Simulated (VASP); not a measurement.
# MgZnO4 (P-6m2) in VASP: single point with PBE

Aim: the single point of MgZnO4 with PBE.

All numbers are computed with VASP 6.6.1; they aren't measurements. Logs are shortened: lines on timing, memory, paths and dates and some standing lists are left out, and cuts for length are marked.

## (1) The cell of the first run

It takes space group P-6m2 (No. 187, hexagonal). The conventional cell has a = 5.133 Å, b = 5.133 Å, c = 2.936 Å, α = 90.00°, β = 90.00°, γ = 120.00°. Within 3.9 Å of Mg (site symmetry -6m2) lie 2 Mg at 2.94 Å and 15 O at 2.96 Å and 3 Zn at 2.96 Å. Within 2.7 Å of Zn (site symmetry -6m2) lie 6 O at 2.04 Å. Within 2.8 Å of O (site symmetry -6m2) lie 6 O at 2.13 Å. Within 2.7 Å of O (site symmetry mm2) lie 2 Zn at 2.04 Å and 6 O at 2.13 to 2.68 Å.

The cell was generated, and may not be a known phase.

## (2) Single point, PBE, collinear spin, ferromagnetic start

The input, INCAR:

```
ALGO     = Normal         # electronic algorithm
EDIFF    = 1E-6           # SCF threshold, eV
ENCUT    = 840            # plane-wave cutoff, eV
GGA      = PE             # functional
GGA_COMPAT= F            
ISIF     = 2              # what is computed and relaxed
ISMEAR   = 0              # smearing method
ISPIN    = 2              # spin polarisation
LASPH    = T              # aspherical terms in the spheres
LCHARG   = F              # write CHGCAR
LORBIT   = 11             # projections on sites
LREAL    = F              # projectors in reciprocal space
LWAVE    = F              # write WAVECAR
MAGMOM   = 0 0 1 1 1 1    # initial moments
NBANDS   = 36             # bands
NELM     = 200            # most SCF steps
PREC     = Accurate       # precision mode
SIGMA    = 0.1            # smearing width, eV
```

The input, KPOINTS:

```
k-points
0
Gamma
  6 6 6
```

The input, POSCAR:

```
MgZnO4
1.0
    5.1328387489      0.0000000032      0.0000000000
   -2.5664193772      4.4451687485      0.0000000000
    0.0000000000      0.0000000000      2.9360960104
Mg Zn O
1 1 4
Direct
    0.6666666667      0.3333333333      0.0000000000
    0.0000000000      0.0000000000      0.0000000000
    0.3333333333      0.6666666667      0.0000000000
    0.6810686255      0.8405343128      0.5000000000
    0.1594656872      0.8405343128      0.5000000000
    0.1594656872      0.3189313745      0.5000000000
```

Potentials or basis: VASP PAW PBE potentials, release 64 (Mg_sv, Zn, O).

Run with:

```sh
> cat potpaw_PBE.64/Mg_sv/POTCAR potpaw_PBE.64/Zn/POTCAR potpaw_PBE.64/O/POTCAR > POTCAR
> mpirun -np 1 vasp_std > vasp.out
```

OUTCAR:

```text
EDIFF = 1E-6
   ENCUT = 840
   GGA = PE
   ISIF = 2
   ISMEAR = 0
   ISPIN = 2
   LASPH = T
   LORBIT = 11
   LREAL = F
   NELM = 200
   PREC = Accurate

 ion  position               nearest neighbor table
   1  0.667  0.333  0.000-
   2  0.000  0.000  0.000-   5 2.04   5 2.04   4 2.04   4 2.04   6 2.04   6 2.04
   3  0.333  0.667  0.000-
   4  0.681  0.841  0.500-   2 2.04   2 2.04
   5  0.159  0.841  0.500-   2 2.04   2 2.04
   6  0.159  0.319  0.500-   2 2.04   2 2.04

  LATTYP: Found a hexagonal cell.
 ALAT       =     5.1328387489
 C/A-ratio  =     0.5720218682

  Lattice vectors:

 A1 = (   5.1328387489,   0.0000000032,   0.0000000000)
 A2 = (  -2.5664193772,   4.4451687485,   0.0000000000)
 A3 = (   0.0000000000,   0.0000000000,   2.9360960104)

Analysis of symmetry for initial positions (statically):
=====================================================================
 Subroutine PRICEL returns:
 Original cell was already a primitive cell.

 Routine SETGRP: Setting up the symmetry group for a
 hexagonal supercell.

 Subroutine GETGRP returns: Found 12 space group operations
 (whereof 12 operations were pure point group operations)
 out of a pool of 24 trial point group operations.

The static configuration has the point symmetry D_3h.

Analysis of symmetry for dynamics (positions and initial velocities):
=====================================================================
 Subroutine PRICEL returns:
 Original cell was already a primitive cell.

 Routine SETGRP: Setting up the symmetry group for a
 hexagonal supercell.

 Subroutine GETGRP returns: Found 12 space group operations
 (whereof 12 operations were pure point group operations)
 out of a pool of 24 trial point group operations.

The dynamic configuration has the point symmetry D_3h.

Analysis of structural, dynamic, and magnetic symmetry:
=====================================================================
 Subroutine PRICEL returns:
 Original cell was already a primitive cell.

 Routine SETGRP: Setting up the symmetry group for a
 hexagonal supercell.

 Subroutine GETGRP returns: Found 12 space group operations
 (whereof 12 operations were pure point group operations)
 out of a pool of 24 trial point group operations.

The overall configuration has the point symmetry D_3h.

 Subroutine INISYM returns: Found 12 space group operations
 (whereof 12 operations are pure point group operations),
 and found     1 'primitive' translations

----------------------------------------------------------------------------------------

                                     Primitive cell

  volume of cell :      66.9909

  direct lattice vectors                    reciprocal lattice vectors
     5.132838749  0.000000003  0.000000000     0.194823966  0.112481669  0.000000000
    -2.566419377  4.445168749  0.000000000    -0.000000000  0.224963338  0.000000000
     0.000000000  0.000000000  2.936096010     0.000000000  0.000000000  0.340588317

  length of vectors
     5.132838749  5.132838749  2.936096010     0.224963338  0.224963338  0.340588317

  position of ions in fractional coordinates (direct lattice)
     0.666666667  0.333333333  0.000000000
     0.000000000  0.000000000  0.000000000
     0.333333333  0.666666667  0.000000000
     0.681068626  0.840534313  0.500000000
     0.159465687  0.840534313  0.500000000
     0.159465687  0.318931374  0.500000000

  ion indices of the primitive-cell ions
   primitive index   ion index
                 1           1
                 2           2
                 3           3
                 4           4
                 5           5
                 6           6

----------------------------------------------------------------------------------------

 KPOINTS: k-points

Automatic generation of k-mesh.
 Grid dimensions read from file:
 generate k-points for:    6    6    6

 Generating k-lattice:

  Cartesian coordinates                     Fractional coordinates (reciprocal lattice)
     0.032470661  0.018746945  0.000000000     0.166666667  0.000000000  0.000000000
    -0.000000000  0.037493890  0.000000000     0.000000000  0.166666667  0.000000000
     0.000000000  0.000000000  0.056764720     0.000000000  0.000000000  0.166666667

  Length of vectors
     0.037493890  0.037493890  0.056764720

  Shift w.r.t. Gamma in fractional coordinates (k-lattice)
     0.000000000  0.000000000  0.000000000

 Subroutine IBZKPT returns following result:
 ===========================================

 Found     28 irreducible k-points:

 Following reciprocal coordinates:
            Coordinates               Weight
  0.000000  0.000000  0.000000      1.000000
  0.166667  0.000000  0.000000      6.000000
  0.333333  0.000000  0.000000      6.000000
  0.500000  0.000000  0.000000      3.000000
  0.166667  0.166667  0.000000      6.000000
  0.333333  0.166667  0.000000     12.000000
[... 16 lines left out ...]
  0.166667  0.000000  0.500000      6.000000
  0.333333  0.000000  0.500000      6.000000
 [... further k-points ...]
   k-points           NKPTS =     28   k-points in BZ     NKDIM =     28   number of bands    NBANDS=     36
   number of dos      NEDOS =    301   number of ions     NIONS =      6
   total plane-waves  NPLWV =  70000
   dimension x,y,z NGX =    50 NGY =   50 NGZ =   28
   dimension x,y,z NGXF=   100 NGYF=  100 NGZF=   56
   ions per type =               1   1   4
   NGX,Y,Z   is equivalent  to a cutoff of  16.19, 16.19, 15.85 a.u.
   NGXF,Y,Z  is equivalent  to a cutoff of  32.39, 32.39, 31.71 a.u.
 SYSTEM =  unknown system
   PREC   = accura    normal or accurate (medium, high low for compatibility)
   ISTART =      0    job   : 0-new  1-cont  2-samecut
   ICHARG =      2    charge: 1-file 2-atom 10-const
   ISPIN  =      2    spin polarized calculation?
   LNONCOLLINEAR =      F non collinear calculations
   LSORBIT =      F    spin-orbit coupling
   LASPH  =      T    aspherical Exc in radial PAW
   ENCUT  =  840.0 eV  61.74 Ry    7.86 a.u.  12.13 12.13  6.94*2*pi/ulx,y,z
   NELM   =    200;   NELMIN=  2; NELMDL= -5     # of ELM steps
   EDIFF  = 0.1E-05   stopping-criterion for ELM
   LREAL  =      F    real-space projection
   EDIFFG = 0.1E-04   stopping-criterion for IOM
   NSW    =      0    number of steps for IOM
   IBRION =     -1    ionic relax: 0-MD 1-quasi-New 2-CG
   NFREE  =      0    steps in history (QN), initial steepest desc. (CG)
   ISIF   =      2    stress and relaxation
   ISYM   =      2    0-nonsym 1-usesym 2-fastsym
   POTIM  = 0.5000    time-step for ionic-motion
   TEBEG  =    0.0;   TEEND  =   0.0 temperature during run
   PSTRESS=    0.0 pullay stress
   NELECT =      46.0000    total number of electrons
   NUPDOWN=      -1.0000    fix difference up-down
   EMIN   =  10.00;   EMAX   =-10.00  energy-range for DOS
   EFERMI =   0.00;   METHOD = LEGACY
   ISMEAR =     0;   SIGMA  =   0.10  broadening in eV -4-tet -1-fermi 0-gaus
   EFERMI_NEDOS =   21; number of points for ismear=-14 and -15
   IALGO  =     38    algorithm
   IMIX   =      4    mixing-type and parameters
     AMIX     =   0.40;   BMIX     =  1.00
     AMIX_MAG =   1.60;   BMIX_MAG =  1.00
  volume/ion in A,a.u.               =      11.17        75.35
  Fermi-wavevector in a.u.,A,eV,Ry     =   1.444293  2.729319 28.381524  2.085983
  Thomas-Fermi vector in A             =   2.562605
   LORBIT       =     11    0 simple, 1 ext, 2 COOP (PROOUT), +10 PAW based schemes
   GGA     = PE    functional components
   LHFCALC =     F    Hartree Fock is set to
   AEXX    =    0.0000 exact exchange contribution
   IVDW    =     0    specifies the selected vdW correction
   LEPSILON=     F    determine dielectric tensor
   LRPA    =     F    only Hartree local field effects (RPA)
 spin polarized calculation
 Gauss-broadening in eV      SIGMA  =   0.10
  energy-cutoff  :      840.00
  volume of cell :       66.99
 maximum number of plane-waves:      3734
 NGX is ok and might be reduce to    50

 number of electron      46.0000004 magnetization       0.8754186

 Free energy of the ion-electron system (eV)
  ---------------------------------------------------
  ext. energy  EPLUGINS =         0.00000000
  ---------------------------------------------------
  free energy    TOTEN  =       -20.86171258 eV

  energy without entropy =      -20.84993513  energy(sigma->0) =      -20.85582385

 E-fermi :   2.4941     XC(G=0): -10.7377

 val. band max:        2.4877124145   @ k =   0.0000   0.0000   0.5000
 cond. band min:       2.4947085561   @ k =   0.1667   0.0000   0.5000
 fundamental gap:      0.0069961416
 Fermi energy:         2.4940960882

 spin component 1

 k-point     1 :       0.0000    0.0000    0.0000
  band No.  band energies     occupation
      1     -74.8882      1.00000
      2     -41.6645      1.00000
      3     -41.6257      1.00000
      4     -41.6257      1.00000
      5     -17.4797      1.00000
      6     -14.5388      1.00000
[... 27 lines left out ...]
     34      18.8735      0.00000
     35      18.8735      0.00000

 k-point     2 :       0.1667    0.0000    0.0000
  band No.  band energies     occupation
      1     -74.8883      1.00000
      2     -41.6646      1.00000
      3     -41.6258      1.00000
      4     -41.6257      1.00000
      5     -17.4096      1.00000
      6     -15.0119      1.00000
[... 27 lines left out ...]
     34      18.4939      0.00000
     35      18.6106      0.00000
[... 796 lines left out ...]
     34      15.0798      0.00000
     35      17.0188      0.00000

 k-point    24 :       0.3333    0.0000    0.5000
  band No.  band energies     occupation
      1     -74.8854      1.00000
      2     -41.7024      1.00000
      3     -41.6223      1.00000
      4     -41.6223      1.00000
      5     -15.5997      1.00000
      6     -15.3721      1.00000
[... 27 lines left out ...]
     34      15.3180      0.00000
     35      17.2912      0.00000

 [... further k-points ...]

 spin component 2

 k-point     1 :       0.0000    0.0000    0.0000
  band No.  band energies     occupation
      1     -74.8873      1.00000
      2     -41.6626      1.00000
      3     -41.6256      1.00000
      4     -41.6256      1.00000
      5     -17.0097      1.00000
      6     -14.5588      1.00000
[... 27 lines left out ...]
     34      18.9138      0.00000
     35      18.9138      0.00000

 k-point     2 :       0.1667    0.0000    0.0000
  band No.  band energies     occupation
      1     -74.8874      1.00000
      2     -41.6626      1.00000
      3     -41.6257      1.00000
      4     -41.6256      1.00000
      5     -16.9217      1.00000
      6     -14.8602      1.00000
[... 27 lines left out ...]
     34      18.5552      0.00000
     35      18.6706      0.00000
[... 796 lines left out ...]
     34      15.1879      0.00000
     35      17.0517      0.00000

 k-point    24 :       0.3333    0.0000    0.5000
  band No.  band energies     occupation
      1     -74.8846      1.00000
      2     -41.7002      1.00000
      3     -41.6222      1.00000
      4     -41.6222      1.00000
      5     -15.4017      1.00000
      6     -14.5288      1.00000
[... 27 lines left out ...]
     34      15.4035      0.00000
     35      17.2784      0.00000

 [... further k-points ...]

 [bands above 35 left out]

------------------------ aborting loop because EDIFF is reached ----------------------------------------

  FORCE on cell =-STRESS in cart. coord.  units (eV):
  Direction    XX          YY          ZZ          XY          YZ          ZX
  --------------------------------------------------------------------------------------
  -------------------------------------------------------------------------------------
  Total        0.1621182      0.1621182      0.3490335      0.0000000      0.0000000      0.0000000
  in kB        3.8772710      3.8772710      8.3475995      0.0000000      0.0000000      0.0000000
  external PRESSURE =       5.3673805 kB  Pullay stress =       0.0000000 kB

 VOLUME and BASIS-vectors are now :
 -----------------------------------------------------------------------------
  energy-cutoff  :      840.00
  volume of cell :       66.99
      direct lattice vectors                 reciprocal lattice vectors
     5.132838749  0.000000003  0.000000000     0.194823966  0.112481669  0.000000000
    -2.566419377  4.445168749  0.000000000    -0.000000000  0.224963338  0.000000000
     0.000000000  0.000000000  2.936096010     0.000000000  0.000000000  0.340588317

 POSITION                                       TOTAL-FORCE (eV/Angst)
 -----------------------------------------------------------------------------------
      2.56642      1.48172      0.00000        -0.000000      0.000000      0.000000
      0.00000      0.00000      0.00000        -0.000000     -0.000000      0.000000
     -0.00000      2.96345      0.00000        -0.000000      0.000000      0.000000
      1.33865      3.73632      1.46805        -0.055471     -0.032026     -0.000000
     -1.33865      3.73632      1.46805         0.055471     -0.032026     -0.000000
     -0.00000      1.41770      1.46805        -0.000000      0.064052      0.000000
 -----------------------------------------------------------------------------------
    total drift:                                0.000001     -0.000000      0.000000

  FREE ENERGIE OF THE ION-ELECTRON SYSTEM (eV)
  ---------------------------------------------------
  free  energy   TOTEN  =       -20.8617125764 eV

  energy  without entropy=      -20.8499351281  energy(sigma->0) =      -20.85582385

 total charge

# of ion       s       p       d       tot
------------------------------------------
    1        2.071   5.951   0.007   8.029
    2        0.498   0.529   9.831  10.857
    3        1.654   2.951   0.000   4.606
    4        1.609   3.207   0.000   4.816
    5        1.609   3.207   0.000   4.816
    6        1.609   3.207   0.000   4.816
--------------------------------------------------
tot          9.050  19.053   9.838  37.941

 magnetization (x)

# of ion       s       p       d       tot
------------------------------------------
    1        0.001  -0.000   0.000   0.001
    2        0.007   0.027  -0.016   0.017
    3        0.008   0.780   0.000   0.787
    4        0.004  -0.018   0.000  -0.014
    5        0.004  -0.018   0.000  -0.014
    6        0.004  -0.018   0.000  -0.014
--------------------------------------------------
tot          0.028   0.752  -0.016   0.764
```

Run time: 7.6 min. Hardware: 1 thread of Intel Xeon Platinum 8259CL at 2.50GHz (Skylake/Cascade Lake), shared host; peak memory 0.44 GiB.

Results:

| Item | Value |
| --- | --- |
| Free energy | -20.8617 eV |
| Pressure | 0.5 GPa |
| Largest force | 0.064 eV/Å |
| Net moment | 0.88 μB per cell |
| Site moments | Mg +0.00; Zn +0.02; O +0.79, -0.01 (each value once) μB |
| Valence electrons inside the program's atomic spheres | Mg 8.03; Zn 10.86; O 4.61, 4.82 (each value once) |

Forces on the atoms (eV/Å):
```
Mg   0.000  0.000  0.000
Zn   0.000  0.000  0.000
O    0.000  0.000  0.000
O   -0.055 -0.032  0.000
O    0.055 -0.032  0.000
O    0.000  0.064  0.000
```

Stress tensor (GPa, compression positive):
```
0.39 0.00 0.00
0.00 0.39 0.00
0.00 0.00 0.83
```

Levels at points of the mesh, in eV from the Fermi level:
Spin up:
```csv
k point,band 22,band 23,band 24,band 25,band 26,band 27
"(0.00, 0.00, 0.00)",-0.82,-0.74,-0.72,0.14,0.14,6.18
"(0.50, 0.00, 0.00)",-0.99,-0.83,0.31,0.31,1.17,3.89
"(0.00, 0.00, 0.50)",-0.54,-0.51,-0.01,-0.01,2.07,4.04
"(0.50, 0.00, 0.50)",-1.38,-0.75,-0.06,1.11,3.04,3.57
```
Spin down:
| k point | band 21 | band 22 | band 23 | band 24 | band 25 | band 26 |
| --- | --- | --- | --- | --- | --- | --- |
| (0.00, 0.00, 0.00) | -0.74 | -0.66 | -0.66 | 0.36 | 0.36 | 0.52 |
| (0.50, 0.00, 0.00) | -1.01 | -0.66 | -0.36 | 0.67 | 1.19 | 1.24 |
| (0.00, 0.00, 0.50) | -0.27 | -0.27 | -0.08 | -0.08 | 0.70 | 2.12 |
| (0.50, 0.00, 0.50) | -1.43 | -0.51 | -0.29 | 0.25 | 1.88 | 3.13 |
